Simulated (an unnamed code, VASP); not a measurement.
One calculation of Al, two programs

File INCAR:

```
PREC = Accurate
ENCUT = 520
EDIFF = 1E-6
ISMEAR = 0
SIGMA = 0.15
LREAL = F
LASPH = T
NELM = 100
ALGO = Normal
ISIF = 2
LWAVE = F
LCHARG = F
GGA = PS
NBANDS = 10
```

KPOINTS

```
regular mesh
0
Gamma
  24 24 14
```

POSCAR

```
Al
1.0
    2.7788184262      0.0000000000      0.0000000000
   -1.3894092131      2.4065273496      0.0000000000
    0.0000000000      0.0000000000      4.4054504657
Al
2
Direct
    0.6666666667      0.3333333333      0.7500000000
    0.3333333333      0.6666666667      0.2500000000
```

Input for the unnamed code:

```yaml
crystal:
  lattice:
    - [2.7788184262, 0.0, 0.0]
    - [-1.3894092131, 2.4065273496, 0.0]
    - [0.0, 0.0, 4.4054504657]
  atoms:
    - { symbol: Al, position: [0.6666666667, 0.3333333333, 0.75] }
    - { symbol: Al, position: [0.3333333333, 0.6666666667, 0.25] }
basis:
  ecutwfc: 420
kpoints:
  mp_grid: { grid: [24, 24, 14] }
hamiltonian:
  xc: pbesol
scf:
  occupations: { method: gaussian, width: 0.15 }
output:
  forces: true
  stress: true
  eigenvalues: true
```

Change from the starting cell: strain -0.025 along x and y, -0.050 along z, atoms carried along.

Alike in both runs: task single point; functional PBEsol; k mesh 24 × 24 × 14; occupations gaussian, width 0.15 eV; no spin polarisation.

```csv
,VASP,unnamed code
version,VASP 6.6.1,unnamed code
potentials or method,"VASP PAW PBE potentials, release 64 (Al)","scalar-relativistic, plane waves, PAW"
plane-wave cutoff (eV),520,420
valence electrons in the cell,6,6
```

The unnamed code gave:

```
gap on the k mesh at the Fermi level (eV)                     : none
pressure (GPa)                                                : 10.2
traceless stress, the component that is largest in VASP (GPa) : 2.59
```

Problem. Which values does VASP return?

Solution. gap on the k mesh at the Fermi level (eV): none; pressure (GPa): 10.3; traceless stress, the component that is largest in VASP (GPa): 2.61.

VASP's potentials were made for PBE, not for PBEsol. A gap of «none» marks a metal or a gap that the smearing closes. With one functional, cell and mesh, what is left measures potentials, basis and numerics.

Time and hardware:

- unnamed code: 6.5 s of wall time on 2 threads of an AMD EPYC (Zen 3), started by `dft run input.yaml --threads 2 --pin off --max-ram 5120MiB --backend cpu --events-out ev --progress --plain --runs-dir out`.

Each run was timed once on a host shared with other jobs, which can slow it. A run may also have computed things that aren't shown. The unnamed code was a development build.
